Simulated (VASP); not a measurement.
Here is a VASP 6.6.1 calculation.

The input INCAR:

```
PREC = Accurate
ENCUT = 520
EDIFF = 1E-7
ISMEAR = -1
SIGMA = 0.08
LREAL = F
LASPH = T
NELM = 100
ALGO = Normal
ISIF = 2
LWAVE = F
LCHARG = F
LDIPOL = T
IDIPOL = 3
DIPOL = 0.5 0.5 0.500
GGA = PE
NBANDS = 42
```

The input KPOINTS:

```
Automatic mesh
0
Gamma
  13 13 1
```

Contents of POSCAR:

```
TaN
1.0
    3.1233934549      0.0000000000      0.0000000000
    0.0000000000      3.1233934549      0.0000000000
    0.0000000000      0.0000000000     22.6257000000
Ta N
4 4
Direct
    0.0000000000      0.0000000000      0.3596835793
    0.5000000000      0.5000000000      0.4455265310
    0.0000000000      0.0000000000      0.5544734688
    0.5000000000      0.5000000000      0.6403164202
    0.5000000000      0.5000000000      0.3432136011
    0.0000000000      0.0000000000      0.4542031036
    0.5000000000      0.5000000000      0.5457968962
    0.0000000000      0.0000000000      0.6567863988
```

Potentials or basis: VASP PAW PBE potentials, release 64 (Ta_pv, N).

Command:

```sh
$ cat potpaw_PBE.64/Ta_pv/POTCAR potpaw_PBE.64/N/POTCAR > POTCAR
$ mpirun -np 1 vasp_std > vasp.out
```

Task: Estimate the largest force.

Result: 0.033 eV/Å.

Task: Predict the band gap on the k mesh.

Result: Zero (bands 32 and 33 overlap by 2.36 eV).

Forces in eV/Å, atoms in the order of the input:
```
Ta   0.000  0.000 -0.033
Ta   0.000  0.000 -0.010
Ta   0.000  0.000  0.010
Ta   0.000  0.000  0.033
N    0.000  0.000 -0.020
N    0.000  0.000  0.006
N    0.000  0.000 -0.006
N    0.000  0.000  0.020
```

Caveat: spin-orbit coupling is left out, which moves the levels of the heavy elements.

Cost: the PBE single point behind this (8 atoms in its input) took 3.5 min on one MPI rank of Intel Xeon 6975P-C (Granite Rapids). The host was shared, so the time is rough.
